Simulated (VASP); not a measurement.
# Cu16CO in VASP: a series of runs

The runs below take Cu16CO through single point, with r2SCAN, LDA, revPBE.

All numbers are computed with VASP 6.6.1; they aren't measurements. Logs are shortened: lines on timing, memory, paths and dates and some standing lists are left out, and cuts for length are marked.

### Step 1. The cell of the first run

The cell holds a slab with vacuum, 18 atoms: a = 5.112 Å, b = 5.112 Å, c = 24.261 Å, α = 90.00°, β = 90.00°, γ = 60.00°.

### Step 2. Single point, r2SCAN

Contents of POSCAR:

```
Cu16CO
1.0
    5.1123820280      0.0000000000      0.0000000000
    2.5561910140      4.4274527101      0.0000000000
    0.0000000000      0.0000000000     24.2613636694
Cu C O
16 1 1
Direct
    0.0000000000      0.0000000000      0.3709601868
    0.5000000000      0.0000000000      0.3709601868
    0.0000000000      0.5000000000      0.3709601868
    0.5000000000      0.5000000000      0.3709601868
    0.1666666667      0.1666666667      0.4569867289
    0.6666666667      0.1666666667      0.4569867289
    0.1666666667      0.6666666667      0.4569867289
    0.6666666667      0.6666666667      0.4569867289
   -0.1646411654      0.3292823307      0.5427772648
    0.3333333333      0.3333333333      0.5418487434
   -0.1646411654      0.8353588346      0.5427772648
    0.3292823307      0.8353588346      0.5427772648
    0.0000000000      0.0000000000      0.6330503175
    0.4996245850      0.0007508300      0.6261362429
    0.0007508300      0.4996245850      0.6261362429
    0.4996245850      0.4996245850      0.6261362429
    0.0000000000      0.0000000000      0.7093439130
    0.0000000000      0.0000000000      0.7567065818
```

Contents of INCAR.step1:

```
  PREC = Accurate
  ENCUT = 520
  ISMEAR = 0
  SIGMA = 0.1
  LREAL = Auto
  LASPH = True
  NELM = 100
  LDIPOL = True
  IDIPOL = 3
  DIPOL = 0.5 0.5 0.526
  NBANDS = 108
  GGA = PE
  ALGO = Normal
  EDIFF = 1E-4
  LWAVE = True
  LCHARG = False
  LUSENCCL = False
```

Contents of INCAR.step2:

```
  PREC = Accurate
  ENCUT = 520
  EDIFF = 1E-6
  ISMEAR = 0
  SIGMA = 0.1
  LREAL = Auto
  LASPH = True
  NELM = 100
  ALGO = Normal
  ISIF = 2
  LWAVE = False
  LCHARG = False
  LDIPOL = True
  IDIPOL = 3
  DIPOL = 0.5 0.5 0.526
  METAGGA = R2SCAN
  LMIXTAU = True
  NBANDS = 108
  ISTART = 1
  LUSENCCL = False
```

Contents of KPOINTS:

```
Automatic mesh
0
Gamma
  6 6 1
```

Potentials or basis: VASP PAW PBE potentials, release 64 (Cu, C, O).

Launch:

```bash
cat potpaw_PBE.64/Cu/POTCAR potpaw_PBE.64/C/POTCAR potpaw_PBE.64/O/POTCAR > POTCAR
cp INCAR.step1 INCAR
mpirun -np 1 vasp_std > vasp.out
cp INCAR.step2 INCAR
mpirun -np 1 vasp_std > vasp.out
```

OUTCAR:

```text
PREC = Accurate
   ENCUT = 520
   EDIFF = 1E-6
   ISMEAR = 0
   LREAL = Auto
   LASPH = True
   NELM = 100
   ISIF = 2
   METAGGA = R2SCAN
   ISTART = 1

 ion  position               nearest neighbor table
   1  0.000  0.000  0.371-   6 2.56   7 2.56   2 2.56   2 2.56   3 2.56   4 2.56   3 2.56   4 2.56
                             5 2.56
   2  0.500  0.000  0.371-   5 2.56   8 2.56   1 2.56   1 2.56   3 2.56   4 2.56   4 2.56   3 2.56
                             6 2.56
   3  0.000  0.500  0.371-   8 2.56   5 2.56   4 2.56   4 2.56   1 2.56   2 2.56   2 2.56   1 2.56
                             7 2.56
   4  0.500  0.500  0.371-   7 2.56   6 2.56   3 2.56   3 2.56   1 2.56   2 2.56   1 2.56   2 2.56
                             8 2.56
   5  0.167  0.167  0.457-  10 2.53   9 2.55  12 2.55   2 2.56   3 2.56   6 2.56   6 2.56   7 2.56
                             8 2.56   7 2.56   8 2.56   1 2.56
   6  0.667  0.167  0.457-  10 2.53   9 2.55  11 2.55   1 2.56   4 2.56   5 2.56   5 2.56   7 2.56
                             8 2.56   8 2.56   7 2.56   2 2.56
   7  0.167  0.667  0.457-  10 2.53  12 2.55  11 2.55   4 2.56   1 2.56   8 2.56   8 2.56   5 2.56
                             6 2.56   6 2.56   5 2.56   3 2.56
   8  0.667  0.667  0.457-   3 2.56   2 2.56   7 2.56   7 2.56   5 2.56   6 2.56   5 2.56   6 2.56
                             4 2.56  11 2.56  12 2.56   9 2.56
   9  0.835  0.329  0.543-  16 2.51  15 2.51  11 2.53  12 2.53   6 2.55   5 2.55  10 2.56  10 2.56
                             8 2.56  12 2.59  11 2.59  13 2.63
  10  0.333  0.333  0.542-  15 2.52  14 2.52  16 2.52   5 2.53   6 2.53   7 2.53   9 2.56   9 2.56
                            12 2.56  11 2.56  11 2.56  12 2.56
  11  0.835  0.835  0.543-  14 2.51  15 2.51  12 2.53   9 2.53   7 2.55   6 2.55  10 2.56  10 2.56
                             8 2.56  12 2.59   9 2.59  13 2.63
  12  0.329  0.835  0.543-  16 2.51  14 2.51  11 2.53   9 2.53   7 2.55   5 2.55  10 2.56  10 2.56
                             8 2.56  11 2.59   9 2.59  13 2.63
  13  0.000  0.000  0.633-  17 1.85  14 2.56  14 2.56  15 2.56  16 2.56  15 2.56  16 2.56  12 2.63
                             9 2.63  11 2.63
  14  0.500  0.001  0.626-  11 2.51  12 2.51  10 2.52  15 2.55  16 2.55  13 2.56  13 2.56  15 2.56
                            16 2.56
  15  0.001  0.500  0.626-  11 2.51   9 2.51  10 2.52  16 2.55  14 2.55  13 2.56  13 2.56  16 2.56
                            14 2.56
  16  0.500  0.500  0.626-   9 2.51  12 2.51  10 2.52  15 2.55  14 2.55  13 2.56  13 2.56  15 2.56
                            14 2.56
  17  0.000  0.000  0.709-  18 1.15  13 1.85
  18  0.000  0.000  0.757-  17 1.15

  LATTYP: Found a hexagonal cell.
 ALAT       =     5.1123820280
 C/A-ratio  =     4.7456085121

  Lattice vectors:

 A1 = (  -2.5561910140,  -4.4274527101,   0.0000000000)
 A2 = (   5.1123820280,   0.0000000000,   0.0000000000)
 A3 = (   0.0000000000,   0.0000000000,  24.2613636694)

Analysis of symmetry for initial positions (statically):
=====================================================================
 Subroutine PRICEL returns:
 Original cell was already a primitive cell.

 Routine SETGRP: Setting up the symmetry group for a
 hexagonal supercell.

 Subroutine GETGRP returns: Found  6 space group operations
 (whereof  6 operations were pure point group operations)
 out of a pool of 24 trial point group operations.

The static configuration has the point symmetry C_3v.

Analysis of symmetry for dynamics (positions and initial velocities):
=====================================================================
 Subroutine PRICEL returns:
 Original cell was already a primitive cell.

 Routine SETGRP: Setting up the symmetry group for a
 hexagonal supercell.

 Subroutine GETGRP returns: Found  6 space group operations
 (whereof  6 operations were pure point group operations)
 out of a pool of 24 trial point group operations.

The dynamic configuration has the point symmetry C_3v.

 Subroutine INISYM returns: Found  6 space group operations
 (whereof  6 operations are pure point group operations),
 and found     1 'primitive' translations

----------------------------------------------------------------------------------------

                                     Primitive cell

  volume of cell :     549.1518

  direct lattice vectors                    reciprocal lattice vectors
     5.112382028  0.000000000  0.000000000     0.195603536 -0.112931754  0.000000000
     2.556191014  4.427452710  0.000000000     0.000000000  0.225863508  0.000000000
     0.000000000  0.000000000 24.261363669     0.000000000  0.000000000  0.041217799

[... 60 lines left out ...]
     0.037643918  0.037643918  0.041217799

  Shift w.r.t. Gamma in fractional coordinates (k-lattice)
     0.000000000  0.000000000  0.000000000

 Subroutine IBZKPT returns following result:
 ===========================================

 Found      7 irreducible k-points:

 Following reciprocal coordinates:
            Coordinates               Weight
  0.000000  0.000000  0.000000      1.000000
  0.166667  0.000000  0.000000      6.000000
  0.333333  0.000000  0.000000      6.000000
  0.500000  0.000000  0.000000      3.000000
  0.333333  0.166667  0.000000      6.000000
  0.500000  0.166667  0.000000     12.000000
 -0.333333  0.333333  0.000000      2.000000
   k-points           NKPTS =      7   k-points in BZ     NKDIM =      7   number of bands    NBANDS=    108
   number of dos      NEDOS =    301   number of ions     NIONS =     18
   total plane-waves  NPLWV = 288000
   dimension x,y,z NGX =    40 NGY =   40 NGZ =  180
   dimension x,y,z NGXF=    80 NGYF=   80 NGZF=  360
   ions per type =              16   1   1
   NGX,Y,Z   is equivalent  to a cutoff of  13.01, 13.01, 12.33 a.u.
   NGXF,Y,Z  is equivalent  to a cutoff of  26.01, 26.01, 24.67 a.u.
 SYSTEM =  unknown system
   PREC   = accura    normal or accurate (medium, high low for compatibility)
   ISTART =      1    job   : 0-new  1-cont  2-samecut
   ICHARG =      0    charge: 1-file 2-atom 10-const
   ISPIN  =      1    spin polarized calculation?
   LNONCOLLINEAR =      F non collinear calculations
   LSORBIT =      F    spin-orbit coupling
   LASPH  =      T    aspherical Exc in radial PAW
   ENCUT  =  520.0 eV  38.22 Ry    6.18 a.u.   9.51  9.51 45.11*2*pi/ulx,y,z
   NELM   =    100;   NELMIN=  2; NELMDL=  0     # of ELM steps
   EDIFF  = 0.1E-05   stopping-criterion for ELM
   LREAL  =      T    real-space projection
   EDIFFG = 0.1E-04   stopping-criterion for IOM
   NSW    =      0    number of steps for IOM
   IBRION =     -1    ionic relax: 0-MD 1-quasi-New 2-CG
   NFREE  =      0    steps in history (QN), initial steepest desc. (CG)
   ISIF   =      2    stress and relaxation
   ISYM   =      2    0-nonsym 1-usesym 2-fastsym
   POTIM  = 0.5000    time-step for ionic-motion
   TEBEG  =    0.0;   TEEND  =   0.0 temperature during run
   PSTRESS=    0.0 pullay stress
   NELECT =     186.0000    total number of electrons
   NUPDOWN=      -1.0000    fix difference up-down
   EMIN   =  10.00;   EMAX   =-10.00  energy-range for DOS
   EFERMI =   0.00;   METHOD = LEGACY
   ISMEAR =     0;   SIGMA  =   0.10  broadening in eV -4-tet -1-fermi 0-gaus
   EFERMI_NEDOS =   21; number of points for ismear=-14 and -15
   IALGO  =     38    algorithm
   IMIX   =      4    mixing-type and parameters
     AMIX     =   0.40;   BMIX     =  1.00
     AMIX_MAG =   1.60;   BMIX_MAG =  1.00
  volume/ion in A,a.u.               =      30.51       205.88
  Fermi-wavevector in a.u.,A,eV,Ry     =   1.141165  2.156489 17.718281  1.302257
  Thomas-Fermi vector in A             =   2.277865
   LORBIT       =      0    0 simple, 1 ext, 2 COOP (PROOUT), +10 PAW based schemes
   METAGGA = R2SCAN    functional components
   LHFCALC =     F    Hartree Fock is set to
   AEXX    =    0.0000 exact exchange contribution
   IVDW    =     0    specifies the selected vdW correction
   LEPSILON=     F    determine dielectric tensor
   LRPA    =     F    only Hartree local field effects (RPA)
 non-spin polarized calculation
 Gauss-broadening in eV      SIGMA  =   0.10
  energy-cutoff  :      520.00
  volume of cell :      549.15
 maximum number of plane-waves:     14839
 NGX is ok and might be reduce to    40

 dipolmoment           0.000000      0.000000      0.026953 electrons x Angstroem

 number of electron     186.0000027 magnetization

 dipolmoment           0.000000      0.000000     -0.009551 electrons x Angstroem

 Free energy of the ion-electron system (eV)
  ---------------------------------------------------
  ext. energy  EPLUGINS =         0.00000000
  ---------------------------------------------------
  free energy    TOTEN  =      -186.12015023 eV

  energy without entropy =     -186.11344815  energy(sigma->0) =     -186.11679919

 E-fermi :  -0.2344     XC(G=0):  -5.7772

 val. band max:       -0.3078964281   @ k =   0.3333   0.1667   0.0000
 cond. band min:       0.0201104440   @ k =   0.5000   0.1667   0.0000
 fundamental gap:      0.3280068721
 Fermi energy:        -0.2344137700

 k-point     1 :       0.0000    0.0000    0.0000
  band No.  band energies     occupation
      1     -26.3606      2.00000
      2     -10.9821      2.00000
      3      -9.4387      2.00000
      4      -8.5087      2.00000
      5      -7.8938      2.00000
      6      -7.8937      2.00000
[... 745 lines left out ...]
    104       4.0084      0.00000
    105       4.4403      0.00000
 [bands above 105 left out]

------------------------ aborting loop because EDIFF is reached ----------------------------------------

 vacuum level on the upper side and lower side of the slab       (xc-potential included)        -0.041         0.033

  FORCE on cell =-STRESS in cart. coord.  units (eV):
  Direction    XX          YY          ZZ          XY          YZ          ZX
  --------------------------------------------------------------------------------------
  -------------------------------------------------------------------------------------
  Total       -8.2246989     -8.2246989     -6.1790908     -0.0000000      0.0000000     -0.0000000
  in kB      -23.9959613    -23.9959613    -18.0277996     -0.0000000      0.0000000     -0.0000000
  external PRESSURE =     -22.0065741 kB  Pullay stress =       0.0000000 kB

 VOLUME and BASIS-vectors are now :
 -----------------------------------------------------------------------------
  energy-cutoff  :      520.00
  volume of cell :      549.15
      direct lattice vectors                 reciprocal lattice vectors
     5.112382028  0.000000000  0.000000000     0.195603536 -0.112931754  0.000000000
     2.556191014  4.427452710  0.000000000     0.000000000  0.225863508  0.000000000
     0.000000000  0.000000000 24.261363669     0.000000000  0.000000000  0.041217799

 POSITION                                       TOTAL-FORCE (eV/Angst)
 -----------------------------------------------------------------------------------
      0.00000      0.00000      9.00000        -0.000000     -0.000000      0.284237
      2.55619      0.00000      9.00000         0.000000      0.023433      0.210145
      1.27810      2.21373      9.00000         0.020293     -0.011716      0.210145
      3.83429      2.21373      9.00000        -0.020293     -0.011716      0.210145
      1.27810      0.73791     11.08712         0.010957      0.006326     -0.048201
      3.83429      0.73791     11.08712        -0.010957      0.006326     -0.048201
[... 10 lines left out ...]
      0.00000      0.00000     17.20965        -0.000000     -0.000000     -0.057287
      0.00000      0.00000     18.35873        -0.000000     -0.000000     -0.099295
 -----------------------------------------------------------------------------------
    total drift:                                0.000010      0.000006     -0.026018

  FREE ENERGIE OF THE ION-ELECTRON SYSTEM (eV)
  ---------------------------------------------------
  free  energy   TOTEN  =      -186.1201502341 eV

  energy  without entropy=     -186.1134481502  energy(sigma->0) =     -186.11679919

 vacuum level on the upper side and lower side of the slab         4.545         4.618
```

It took 4.6 min on 1 × NVIDIA H100 80GB with 1 thread of Intel Xeon Platinum 8481C at 2.70GHz (Sapphire Rapids), shared host; peak memory 1.7 GiB.

What came out:

```
Free energy            : -186.1202 eV
Largest force          : 0.284 eV/Å
Band gap on the k mesh : zero (bands 93 and 94 overlap by 0.72 eV)
```

Forces in eV/Å, atoms in the order of the input:
```
Cu   0.000  0.000  0.284
Cu   0.000  0.023  0.210
Cu   0.020 -0.012  0.210
Cu  -0.020 -0.012  0.210
Cu   0.011  0.006 -0.048
Cu  -0.011  0.006 -0.048
Cu   0.000 -0.013 -0.048
Cu   0.000  0.000  0.109
Cu   0.000  0.002  0.007
Cu   0.000  0.000  0.016
Cu  -0.002 -0.001  0.007
Cu   0.002 -0.001  0.007
Cu   0.000  0.000 -0.103
Cu   0.000  0.003 -0.219
Cu   0.003 -0.002 -0.219
Cu  -0.003 -0.002 -0.219
C    0.000  0.000 -0.057
O    0.000  0.000 -0.099
```

Caveat: the PAW data sets were made with another functional, which shifts forces and pressure a little. With open d or f shells a metallic result of r2SCAN can be an artefact of self-interaction; +U or a hybrid may open a gap.

### Step 3. Single point, LDA

Contents of INCAR:

```
  PREC = Accurate
  ENCUT = 520
  EDIFF = 1E-6
  ISMEAR = 0
  SIGMA = 0.1
  LREAL = Auto
  LASPH = T
  NELM = 100
  ALGO = Normal
  ISIF = 2
  LWAVE = F
  LCHARG = F
  LDIPOL = T
  IDIPOL = 3
  DIPOL = 0.5 0.5 0.526
  NBANDS = 108
  LUSENCCL = F
```

Contents of KPOINTS:

```
regular mesh
0
Gamma
  6 6 1
```

POSCAR is that of step 2.

Potentials or basis: VASP PAW LDA potentials, release 64 (Cu, C, O).

Launch:

```bash
cat potpaw_LDA.64/Cu/POTCAR potpaw_LDA.64/C/POTCAR potpaw_LDA.64/O/POTCAR > POTCAR
mpirun -np 1 vasp_std > vasp.out
```

It took 4.2 min on 1 × NVIDIA H100 80GB with 1 thread of Intel Xeon Platinum 8481C at 2.70GHz (Sapphire Rapids), shared host; peak memory 1.6 GiB.

Results (log left out):

| Item | Value |
| --- | --- |
| Free energy | -86.6598 eV |
| Largest force | 0.534 eV/Å |
| Band gap on the k mesh | zero (bands 93 and 94 overlap by 0.69 eV) |

Forces in eV/Å, atoms in the order of the input:
```
Cu   0.000  0.000  0.534
Cu   0.000  0.023  0.475
Cu   0.020 -0.011  0.475
Cu  -0.020 -0.011  0.475
Cu   0.010  0.006 -0.035
Cu  -0.010  0.006 -0.035
Cu   0.000 -0.012 -0.035
Cu   0.000  0.000  0.105
Cu   0.000 -0.014  0.002
Cu   0.000  0.000  0.020
Cu   0.012  0.007  0.002
Cu  -0.012  0.007  0.002
Cu   0.000  0.000  0.017
Cu   0.000  0.003 -0.443
Cu   0.003 -0.002 -0.443
Cu  -0.003 -0.002 -0.443
C    0.000  0.000 -0.520
O    0.000  0.000 -0.156
```

Levels at points of the mesh, in eV from the Fermi level:
| k point | band 91 | band 92 | band 93 | band 94 | band 95 | band 96 |
| --- | --- | --- | --- | --- | --- | --- |
| (0.00, 0.00, 0.00) | -0.35 | -0.23 | 0.49 | 0.49 | 0.77 | 0.98 |
| (0.50, 0.00, 0.00) | -0.72 | -0.15 | -0.15 | 0.31 | 0.44 | 0.56 |

(Part 1 of 2 ends here.)

The gap in the log of VASP goes by the Fermi energy; the results here count the filled bands.